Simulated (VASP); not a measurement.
Wanted: the native input for a VASP 6.6.1 run.

| Quantity | Value |
| --- | --- |
| Task | single point |
| Functional | PBE |
| Dispersion | D3(BJ) |
| Potentials or basis | VASP PAW PBE potentials, release 64 (Te, Pt) |
| Cutoff | 400 eV |
| k mesh | 9 × 9 × 1 |
| Occupations | gaussian, width 0.1 eV |
| Spin | no spin polarisation |
| Dipole correction | yes |
| Further INCAR settings | ALGO = Normal; EDIFF = 1e-06; NBANDS = 42; NELMDL = -8 |

The structure of TePt lies in POSCAR:

```
TePt
1.0
    3.9425954044      0.0000000000      0.0000000000
   -1.9712977022      3.4143877770      0.0000000000
    0.0000000000      0.0000000000     25.5723228434
Te Pt
4 4
Direct
    0.0000000000      0.0000000000      0.1759714996
    0.0000000000      0.0000000000      0.3333233208
    0.5000000000      0.3333333333      0.4411354869
    0.5000000000      0.3333333333      0.5984916279
    0.6666666667      0.3333333333      0.2255142671
    0.3333333333      0.6666666667      0.2838190176
    1.1666666667      0.6666666667      0.4906401886
    0.8333333333      1.0000000000      0.5489459674
```

This cell differs from its parent crystal: layers slid over each other, then relaxed in part.

One way to write it, as run:

INCAR

```
SYSTEM = TePt
PREC     = Accurate       ! precision mode
ENCUT    = 400            ! plane-wave cutoff, eV
EDIFF    = 1E-6           ! SCF threshold, eV
ISMEAR   = 0              ! smearing method
SIGMA    = 0.1            ! smearing width, eV
LREAL    = .False.        ! projectors in reciprocal space
LASPH    = .True.         ! aspherical terms in the spheres
NELM     = 120            ! most SCF steps
ALGO     = Normal         ! electronic algorithm
ISIF     = 2              ! what is computed and relaxed
LWAVE    = .False.        ! write WAVECAR
LCHARG   = .False.        ! write CHGCAR
LDIPOL   = .True.       
IDIPOL   = 3            
DIPOL    = 0.5 0.5 0.387
GGA      = PE             ! functional
IVDW     = 12             ! dispersion correction
NBANDS   = 42             ! bands
GGA_COMPAT= .False.      
NELMDL   = -8
```

KPOINTS

```
regular mesh
0
Gamma
  9 9 1
  0 0 0
```

Potentials or basis: VASP PAW PBE potentials, release 64 (Te, Pt).

Run with:

```console
$ cat potpaw_PBE.64/Te/POTCAR potpaw_PBE.64/Pt/POTCAR > POTCAR
$ mpirun -np 1 vasp_std > vasp.out
```

Results of the run:

```yaml
Largest_force: 0.146 eV/Å
Band_gap_on_the_k_mesh: zero (bands 32 and 33 overlap by 2.13 eV)
Dispersion_energy_per_atom: -0.494 eV
```

Caveat: the cell differs from its parent crystal (layers slid over each other, then relaxed in part); spin-orbit coupling is left out, which moves the levels of the heavy elements.

It took 23 min on 1 thread of Intel Xeon 8259CL (shared host), peak memory 0.56 GiB.
